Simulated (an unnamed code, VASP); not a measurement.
# Ba16H in VASP and in the unnamed code

```
CELL_PARAMETERS angstrom
10.04000 0.00000 0.00000
0.00000 10.04000 0.00000
0.00000 0.00000 10.04000
ATOMIC_POSITIONS crystal
Ba 0.99289 0.00961 0.99961
Ba 0.51038 0.99298 0.99976
Ba 0.99282 0.49101 0.99960
Ba 0.00395 0.02152 0.49974
Ba 0.26339 0.25032 0.23971
Ba 0.51046 0.50763 0.99975
Ba 0.48660 0.99043 0.49963
Ba 0.74761 0.25033 0.27215
Ba 0.00374 0.47894 0.49973
Ba 0.24066 0.75025 0.24139
Ba 0.26352 0.25032 0.75962
Ba 0.48659 0.51025 0.49963
Ba 0.75732 0.75035 0.25900
Ba 0.74742 0.25032 0.72726
Ba 0.24080 0.75025 0.75798
Ba 0.75719 0.75036 0.74036
H 0.87742 0.25027 0.49939
```

Alike in both runs: functional PBE; dispersion D3(BJ); k mesh 2 × 2 × 2; occupations fermi-dirac, width 0.15 eV; no spin polarisation.

The unnamed code relaxed the structure, and its values are those at the end. VASP's run is a single point on that final structure, the one shown.

|  | VASP | unnamed code |
| --- | --- | --- |
| version | VASP 6.6.1 | unnamed code |
| potentials or method | VASP PAW PBE potentials, release 64 (Ba_sv, H) | scalar-relativistic, plane waves, PAW |
| plane-wave cutoff (eV) | 520 | 420 |
| valence electrons in the cell | 161 | 161 |

|  | VASP | unnamed code | unnamed code less VASP |
| --- | --- | --- | --- |
| rms of the force components (eV/Å) | 0.010 | 0.003 | -0.0063 |

Spin-orbit coupling is off throughout.

How long it took:

|  | VASP | unnamed code |
| --- | --- | --- |
| wall time | not given | 52 s |
| run on | 1 core | 4 threads |
| processor | Intel Xeon Platinum 8559C (Emerald Rapids) | Intel Xeon Platinum 8488C (Sapphire Rapids) |
| launch command | `mpirun -np 1 vasp_std > vasp.out` | `dft run input.yaml --threads 4 --pin off --max-ram 10240MiB --backend cpu --events-out ev --progress --plain --runs-dir out` |

Each run was timed once on a host shared with other jobs, which can slow it. The unnamed code's time covers its whole relaxation, of 5 steps. The unnamed code was a development build.
